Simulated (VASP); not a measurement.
# Pd (Fm-3m) in VASP: single point with PBE

Aim: the single point of Pd with PBE.

Everything below comes from runs of VASP 6.6.1. Logs are shortened: lines on timing, memory, paths and dates and some standing lists are left out, and cuts for length are marked.

## (1) The cell of the first run

It takes space group Fm-3m (No. 225, cubic). Conventional cell: a = 3.944 Å, b = 3.944 Å, c = 3.944 Å, α = 90.00°, β = 90.00°, γ = 90.00°. Within 3.7 Å of Pd (site symmetry m-3m) lie 12 Pd at 2.79 Å.

## (2) Single point, PBE

INCAR

```
ALGO = Normal ; EDIFF = 1E-6
ENCUT = 500 ; GGA = PE
GGA_COMPAT = False ; ISIF = 2
ISMEAR = -1 ; LASPH = True
LCHARG = True ; LELF = True
LREAL = False ; LVHAR = True
LWAVE = False ; NBANDS = 11
NELM = 120 ; PREC = Accurate
SIGMA = 0.05
```

KPOINTS

```
k-points
0
Gamma
  19 19 19
```

POSCAR

```
Pd
1.0
    0.0000000000      1.9720287090      1.9720287090
    1.9720287090      0.0000000000      1.9720287090
    1.9720287090      1.9720287090      0.0000000000
Pd
1
Direct
    0.0000000000      0.0000000000      0.0000000000
```

Potentials or basis: VASP PAW PBE potentials, release 64 (Pd).

Started as:

```console
> cat potpaw_PBE.64/Pd/POTCAR > POTCAR
> mpirun -np 1 vasp_std > vasp.out
```

OUTCAR:

```text
EDIFF = 1E-6
   ENCUT = 500
   GGA = PE
   ISIF = 2
   ISMEAR = -1
   LASPH = True
   LREAL = False
   NELM = 120
   PREC = Accurate

 ion  position               nearest neighbor table
   1  0.000  0.000  0.000-

  LATTYP: Found a face centered cubic cell.
 ALAT       =     3.9440574180

  Lattice vectors:

 A1 = (   0.0000000000,   1.9720287090,   1.9720287090)
 A2 = (   1.9720287090,   0.0000000000,   1.9720287090)
 A3 = (   1.9720287090,   1.9720287090,   0.0000000000)

Analysis of symmetry for initial positions (statically):
=====================================================================
 Subroutine PRICEL returns:
 Original cell was already a primitive cell.

 Routine SETGRP: Setting up the symmetry group for a
 face centered cubic supercell.

 Subroutine GETGRP returns: Found 48 space group operations
 (whereof 48 operations were pure point group operations)
 out of a pool of 48 trial point group operations.

The static configuration has the point symmetry O_h .

Analysis of symmetry for dynamics (positions and initial velocities):
=====================================================================
 Subroutine PRICEL returns:
 Original cell was already a primitive cell.

 Routine SETGRP: Setting up the symmetry group for a
 face centered cubic supercell.

 Subroutine GETGRP returns: Found 48 space group operations
 (whereof 48 operations were pure point group operations)
 out of a pool of 48 trial point group operations.

The dynamic configuration has the point symmetry O_h .

 Subroutine INISYM returns: Found 48 space group operations
 (whereof 48 operations are pure point group operations),
 and found     1 'primitive' translations

----------------------------------------------------------------------------------------

                                     Primitive cell

  volume of cell :      15.3380

  direct lattice vectors                    reciprocal lattice vectors
     0.000000000  1.972028709  1.972028709    -0.253546005  0.253546005  0.253546005
     1.972028709  0.000000000  1.972028709     0.253546005 -0.253546005  0.253546005
     1.972028709  1.972028709  0.000000000     0.253546005  0.253546005 -0.253546005

  length of vectors
     2.788869746  2.788869746  2.788869746     0.439154562  0.439154562  0.439154562

  position of ions in fractional coordinates (direct lattice)
     0.000000000  0.000000000  0.000000000

  ion indices of the primitive-cell ions
   primitive index   ion index
                 1           1

----------------------------------------------------------------------------------------

 KPOINTS: k-points

Automatic generation of k-mesh.
 Grid dimensions read from file:
 generate k-points for:   19   19   19

 Generating k-lattice:

  Cartesian coordinates                     Fractional coordinates (reciprocal lattice)
    -0.013344527  0.013344527  0.013344527     0.052631579  0.000000000  0.000000000
     0.013344527 -0.013344527  0.013344527     0.000000000  0.052631579  0.000000000
     0.013344527  0.013344527 -0.013344527     0.000000000  0.000000000  0.052631579

  Length of vectors
     0.023113398  0.023113398  0.023113398

  Shift w.r.t. Gamma in fractional coordinates (k-lattice)
     0.000000000  0.000000000  0.000000000

 Subroutine IBZKPT returns following result:
 ===========================================

 Found    220 irreducible k-points:

 Following reciprocal coordinates:
            Coordinates               Weight
  0.000000  0.000000  0.000000      1.000000
  0.052632  0.000000  0.000000      8.000000
  0.105263  0.000000  0.000000      8.000000
  0.157895  0.000000  0.000000      8.000000
  0.210526  0.000000  0.000000      8.000000
  0.263158  0.000000  0.000000      8.000000
[... 16 lines left out ...]
 -0.315789  0.052632  0.000000     24.000000
 -0.263158  0.052632  0.000000     24.000000
 [... further k-points ...]
   k-points           NKPTS =    220   k-points in BZ     NKDIM =    220   number of bands    NBANDS=     11
   number of dos      NEDOS =    301   number of ions     NIONS =      1
   total plane-waves  NPLWV =   8000
   dimension x,y,z NGX =    20 NGY =   20 NGZ =   20
   dimension x,y,z NGXF=    40 NGYF=   40 NGZF=   40
   ions per type =               1
   NGX,Y,Z   is equivalent  to a cutoff of  11.92, 11.92, 11.92 a.u.
   NGXF,Y,Z  is equivalent  to a cutoff of  23.84, 23.84, 23.84 a.u.
 SYSTEM =  unknown system
   PREC   = accura    normal or accurate (medium, high low for compatibility)
   ISTART =      0    job   : 0-new  1-cont  2-samecut
   ICHARG =      2    charge: 1-file 2-atom 10-const
   ISPIN  =      1    spin polarized calculation?
   LNONCOLLINEAR =      F non collinear calculations
   LSORBIT =      F    spin-orbit coupling
   LASPH  =      T    aspherical Exc in radial PAW
   ENCUT  =  500.0 eV  36.75 Ry    6.06 a.u.   5.08  5.08  5.08*2*pi/ulx,y,z
   NELM   =    120;   NELMIN=  2; NELMDL= -5     # of ELM steps
   EDIFF  = 0.1E-05   stopping-criterion for ELM
   LREAL  =      F    real-space projection
   EDIFFG = 0.1E-04   stopping-criterion for IOM
   NSW    =      0    number of steps for IOM
   IBRION =     -1    ionic relax: 0-MD 1-quasi-New 2-CG
   NFREE  =      0    steps in history (QN), initial steepest desc. (CG)
   ISIF   =      2    stress and relaxation
   ISYM   =      2    0-nonsym 1-usesym 2-fastsym
   POTIM  = 0.5000    time-step for ionic-motion
   TEBEG  =    0.0;   TEEND  =   0.0 temperature during run
   PSTRESS=    0.0 pullay stress
   NELECT =      10.0000    total number of electrons
   NUPDOWN=      -1.0000    fix difference up-down
   EMIN   =  10.00;   EMAX   =-10.00  energy-range for DOS
   EFERMI =   0.00;   METHOD = LEGACY
   ISMEAR =    -1;   SIGMA  =   0.05  broadening in eV -4-tet -1-fermi 0-gaus
   EFERMI_NEDOS =   21; number of points for ismear=-14 and -15
   IALGO  =     38    algorithm
   IMIX   =      4    mixing-type and parameters
     AMIX     =   0.40;   BMIX     =  1.00
     AMIX_MAG =   1.60;   BMIX_MAG =  1.00
  volume/ion in A,a.u.               =      15.34       103.51
  Fermi-wavevector in a.u.,A,eV,Ry     =   1.419553  2.682566 27.417516  2.015131
  Thomas-Fermi vector in A             =   2.540561
   LORBIT       =      0    0 simple, 1 ext, 2 COOP (PROOUT), +10 PAW based schemes
   GGA     = PE    functional components
   LHFCALC =     F    Hartree Fock is set to
   AEXX    =    0.0000 exact exchange contribution
   IVDW    =     0    specifies the selected vdW correction
   LEPSILON=     F    determine dielectric tensor
   LRPA    =     F    only Hartree local field effects (RPA)
 non-spin polarized calculation
  energy-cutoff  :      500.00
  volume of cell :       15.34
 maximum number of plane-waves:       399
   NGX = 11   NGY = 11   NGZ = 11

 number of electron      10.0000000 magnetization

 number of electron       9.9999995 magnetization

 Free energy of the ion-electron system (eV)
  ---------------------------------------------------
  ext. energy  EPLUGINS =         0.00000000
  ---------------------------------------------------
  free energy    TOTEN  =        -5.22557679 eV

  energy without entropy =       -5.20541313  energy(sigma->0) =       -5.21549496

 E-fermi :   9.1547     XC(G=0): -12.9408

 val. band max:        9.1526184211   @ k =  -0.4737   0.4211   0.1053
 cond. band min:       9.1550726748   @ k =   0.4737   0.4211   0.0526
 fundamental gap:      0.0024542537
 Fermi energy:         9.1547292976

 k-point     1 :       0.0000    0.0000    0.0000
  band No.  band energies     occupation
      1       2.2963      2.00000
      2       6.4782      2.00000
      3       6.4782      2.00000
      4       6.4782      2.00000
      5       7.9881      2.00000
      6       7.9881      2.00000
      7      26.3038      0.00000
      8      30.8576      0.00000
      9      30.8576      0.00000
     10      30.8576      0.00000
     11      35.4757      0.00000

 k-point     2 :       0.0526    0.0000    0.0000
  band No.  band energies     occupation
      1       2.3940      2.00000
      2       6.4445      2.00000
      3       6.5116      2.00000
      4       6.5116      2.00000
      5       7.9722      2.00000
      6       7.9722      2.00000
      7      26.4006      0.00000
      8      30.1653      0.00000
      9      30.9628      0.00000
     10      30.9628      0.00000
     11      35.5909      0.00000

 k-point     3 :       0.1053    0.0000    0.0000
  band No.  band energies     occupation
      1       2.6777      2.00000
      2       6.3584      2.00000
      3       6.6000      2.00000
      4       6.6000      2.00000
      5       7.9376      2.00000
      6       7.9376      2.00000
      7      26.6094      0.00000
      8      28.7412      0.00000
      9      31.2608      0.00000
     10      31.2608      0.00000
     11      36.0761      0.00000

 k-point     4 :       0.1579    0.0000    0.0000
  band No.  band energies     occupation
      1       3.1135      2.00000
      2       6.2692      2.00000
      3       6.7053      2.00000
      4       6.7053      2.00000
      5       7.9253      2.00000
      6       7.9253      2.00000
      7      26.3250      0.00000
      8      27.5954      0.00000
      9      31.6935      0.00000
     10      31.6935      0.00000
     11      35.1051      0.00000
[... 239 lines left out ...]
 k-point    22 :      -0.3684    0.0526    0.0000
  band No.  band energies     occupation
      1       4.2808      2.00000
      2       6.5016      2.00000
      3       6.5739      2.00000
      4       8.0765      2.00000
      5       8.6910      1.99981
      6       9.5155      0.00147
      7      18.4947      0.00000
      8      26.1084      0.00000
      9      29.5786      0.00000
     10      31.1087      0.00000
     11      35.3134      0.00000

 k-point    23 :      -0.3158    0.0526    0.0000
  band No.  band energies     occupation
      1       4.3019      2.00000
      2       6.5974      2.00000
      3       6.6668      2.00000
      4       7.3180      2.00000
      5       8.3820      2.00000
      6       8.9808      1.94015
      7      20.3258      0.00000
      8      26.5283      0.00000
      9      30.0759      0.00000
     10      32.2688      0.00000
     11      34.5692      0.00000

 k-point    24 :      -0.2632    0.0526    0.0000
  band No.  band energies     occupation
      1       4.1958      2.00000
      2       6.5517      2.00000
      3       6.7637      2.00000
      4       6.7680      2.00000
      5       8.0763      2.00000
      6       8.5901      1.99998
      7      22.2652      0.00000
      8      26.9819      0.00000
      9      30.6440      0.00000
     10      33.5465      0.00000
     11      33.7476      0.00000

 [... further k-points ...]

------------------------ aborting loop because EDIFF is reached ----------------------------------------

  FORCE on cell =-STRESS in cart. coord.  units (eV):
  Direction    XX          YY          ZZ          XY          YZ          ZX
  --------------------------------------------------------------------------------------
  -------------------------------------------------------------------------------------
  Total       -0.0220879     -0.0220879     -0.0220879      0.0000000      0.0000000      0.0000000
  in kB       -2.3072566     -2.3072566     -2.3072566      0.0000000      0.0000000      0.0000000
  external PRESSURE =      -2.3072566 kB  Pullay stress =       0.0000000 kB

 VOLUME and BASIS-vectors are now :
 -----------------------------------------------------------------------------
  energy-cutoff  :      500.00
  volume of cell :       15.34
      direct lattice vectors                 reciprocal lattice vectors
     0.000000000  1.972028709  1.972028709    -0.253546005  0.253546005  0.253546005
     1.972028709  0.000000000  1.972028709     0.253546005 -0.253546005  0.253546005
     1.972028709  1.972028709  0.000000000     0.253546005  0.253546005 -0.253546005

 POSITION                                       TOTAL-FORCE (eV/Angst)
 -----------------------------------------------------------------------------------
      0.00000      0.00000      0.00000        -0.000000     -0.000000     -0.000000
 -----------------------------------------------------------------------------------
    total drift:                                0.000000      0.000000      0.000000

  FREE ENERGIE OF THE ION-ELECTRON SYSTEM (eV)
  ---------------------------------------------------
  free  energy   TOTEN  =        -5.2255767894 eV

  energy  without entropy=       -5.2054131272  energy(sigma->0) =       -5.21549496
```

Wall time 35 s (1 thread of Intel Xeon (Emerald Rapids), shared host); peak memory 0.15 GiB.

What came out:

- Free energy: -5.2256 eV
- Pressure: -0.2 GPa
- Band gap on the k mesh: zero (bands 5 and 6 overlap by 1.47 eV)
